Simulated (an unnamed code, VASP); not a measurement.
**One calculation of H, two programs**

The input INCAR:

```
PREC = Accurate
ENCUT = 400
EDIFF = 1E-6
ISMEAR = 0
SIGMA = 0.05
LREAL = False
LASPH = True
NELM = 120
ALGO = Normal
ISIF = 2
LWAVE = False
LCHARG = False
LDIPOL = True
IDIPOL = 3
DIPOL = 0.5 0.5 0.651
GGA = PE
IVDW = 12
NBANDS = 8
GGA_COMPAT = False
NELMDL = -8
```

Contents of KPOINTS:

```
Automatic mesh
0
Gamma
  2 3 1
```

POSCAR

```
H
1.0
    8.2894552880      0.0000000000      0.0000000000
    0.0000000000      5.8615300465      0.0000000000
    0.0000000000      0.0000000000     24.2170914660
H
2
Direct
    0.8396301795      1.0666929306      0.6511571247
    0.8396458467      0.9371489120      0.6514022624
```

Input for the unnamed code:

```yaml
crystal:
  lattice:
    - [8.289455288, 0.0, 0.0]
    - [0.0, 5.8615300465, 0.0]
    - [0.0, 0.0, 24.217091466]
  atoms:
    - { symbol: H, position: [0.8396301795, 1.0666929306, 0.6511571247] }
    - { symbol: H, position: [0.8396458467, 0.937148912, 0.6514022624] }
basis:
  ecutwfc: 420
kpoints:
  mp_grid: { grid: [2, 3, 1] }
hamiltonian:
  xc: pbe
  dispersion: d3bj
scf:
  occupations: { method: gaussian, width: 0.05 }
output:
  forces: true
  eigenvalues: true
  write_density: true
  volumetric_format: npy
efield:
  axis: 3
  dipole_correction: true
  ramp_width: 0.04
```

Alike in both runs: task single point; functional PBE; dispersion D3(BJ); k mesh 2 × 3 × 1; occupations gaussian, width 0.05 eV; no spin polarisation.

|  | VASP | unnamed code |
| --- | --- | --- |
| version | VASP 6.6.1 | unnamed code |
| potentials or method | VASP PAW PBE potentials, release 64 (H) | scalar-relativistic, plane waves, PAW |
| plane-wave cutoff (eV) | 400 | 420 |
| valence electrons in the cell | 2 | 2 |

```tsv
	VASP	unnamed code	unnamed code less VASP
gap on the k mesh at the Fermi level (eV)	10.06	10.06	+0.001
rms of the force components (eV/Å)	0.165	0.175	+0.0101
```

Atom by atom the forces differ by 0.010 eV/Å (rms over components). The unnamed code's warnings: structure snapped to symmetry.

Time and hardware:

|  | unnamed code | VASP |
| --- | --- | --- |
| wall time | 2.1 s | not given |
| run on | 4 threads | 1 core |
| processor | Arm Neoverse V1 | Intel Xeon 8259CL |
| launch command | `dft run input.yaml --threads 4 --pin off --max-ram 10240MiB --backend cpu --events-out ev --progress --plain --runs-dir out` | `mpirun -np 1 vasp_std > vasp.out` |

Each run was timed once on a shared host, so it is rough. A time includes anything else that the run computed. The unnamed code was a development build.
